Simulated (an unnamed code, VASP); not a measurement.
# RbBr in VASP and in the unnamed code

```
Rb Br
1.0
     0.00000    3.42750    3.46177
     3.42750    0.00000    3.46177
     3.42750    3.42750    0.00000
Rb Br
1 1
Direct
  0.00000 0.00000 0.00000
  0.50000 0.50000 0.50000
```

Change from the starting cell: zz strain of +1 %, PAW files.

Alike in both runs: task electric field gradients; functional PBEsol; k mesh 7 × 7 × 7; occupations fermi-dirac, width 0.03 eV; no spin polarisation.

```csv
,VASP,unnamed code
version,VASP 6.6.1,unnamed code
potentials or method,"VASP PAW PBE potentials, release 64 (Rb_sv, Br)","PAW with the unnamed code's default frozen-core files, scalar-relativistic"
plane-wave cutoff (eV),520,420
valence electrons in the cell,16,16
```

```csv
,VASP,unnamed code,unnamed code less VASP
gap on the k mesh at the Fermi level (eV),4.18,4.19,+0.002
pressure (GPa),-0.2,-0.2,-0.03
"traceless stress, the component that is largest in VASP (GPa)",-0.18,-0.17,+0.003
size of Vzz on the site where it differs most (V/Å²),3.0,3.5,+0.50
```

VASP's potentials were made for PBE, not for PBEsol.

Cost of the runs:

|  | VASP | unnamed code |
| --- | --- | --- |
| wall time | not given | 3.6 s |
| run on | 1 core | 1 thread |
| processor | Intel Xeon Platinum 8259CL (Skylake/Cascade Lake) | Arm Neoverse V2 |
| launch command | `mpirun -np 1 vasp_std > vasp.out` | `dft run input.yaml --threads 1 --pin off --max-ram 3072MiB --backend cpu --events-out ev --progress --plain --runs-dir out` |

Each run was timed once on a host shared with other jobs, which can slow it. A run may also have computed things that aren't shown. The unnamed code was a development build. These times show the scale of the cost.
